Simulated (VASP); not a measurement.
Here is a VASP 6.6.1 calculation.

File POSCAR:

```
RaSi
1.0
    2.5984095154     -6.2221936271      0.0000000000
    2.5984095154      6.2221936271      0.0000000000
    0.0000000000      0.0000000000      4.2130306173
Ra Si
2 2
Direct
    0.8591903657      0.1408096343      0.2500000000
    0.1408096343      0.8591903657      0.7500000000
    0.5557333811      0.4442666189      0.2500000000
    0.4442666189      0.5557333811      0.7500000000
```

The input INCAR.step1:

```
ALGO     = Normal         # electronic algorithm
EDIFF    = 1E-4           # SCF threshold, eV
ENCUT    = 520            # plane-wave cutoff, eV
GGA      = PE             # functional
ISMEAR   = 0              # smearing method
LASPH    = True           # aspherical terms in the spheres
LCHARG   = False          # write CHGCAR
LREAL    = False          # projectors in reciprocal space
LWAVE    = True           # write WAVECAR
NBANDS   = 22             # bands
NELM     = 100            # most SCF steps
PREC     = Accurate       # precision mode
SIGMA    = 0.05           # smearing width, eV
```

INCAR.step2

```
ALGO     = Normal         # electronic algorithm
EDIFF    = 1E-7           # SCF threshold, eV
ENCUT    = 520            # plane-wave cutoff, eV
ISIF     = 2              # what is computed and relaxed
ISMEAR   = 0              # smearing method
ISTART   = 1            
LASPH    = True           # aspherical terms in the spheres
LCHARG   = True           # write CHGCAR
LELF     = True           # ELF
LMIXTAU  = True         
LREAL    = False          # projectors in reciprocal space
LVHAR    = True         
LWAVE    = False          # write WAVECAR
METAGGA  = R2SCAN         # meta-GGA
NBANDS   = 22             # bands
NELM     = 100            # most SCF steps
PREC     = Accurate       # precision mode
SIGMA    = 0.05           # smearing width, eV
```

File KPOINTS:

```
k-points
0
Gamma
  8 8 8
```

Potentials or basis: VASP PAW PBE potentials, release 64 (Ra_sv, Si).

Launch:

```sh
$ cat potpaw_PBE.64/Ra_sv/POTCAR potpaw_PBE.64/Si/POTCAR > POTCAR
$ cp INCAR.step1 INCAR
$ mpirun -np 1 vasp_std > vasp.out
$ cp INCAR.step2 INCAR
$ mpirun -np 1 vasp_std > vasp.out
```

Q: Estimate the band gap on the k mesh.

A: Zero (bands 14 and 15 overlap by 0.30 eV).

Q: Estimate the pressure.

A: 0.0 GPa.

Stress tensor (GPa, compression positive):
```
 0.05  0.00  0.00
 0.00 -0.05  0.00
 0.00  0.00 -0.01
```

Caveat: the PAW data sets were made with another functional, which shifts forces and pressure a little; spin-orbit coupling is left out, which moves the levels of the heavy elements.

The r2SCAN single point behind this (4 atoms in its input) took 20 min of wall time on one MPI rank of Intel Xeon Platinum 8375C (Ice Lake). The host was shared with other jobs.
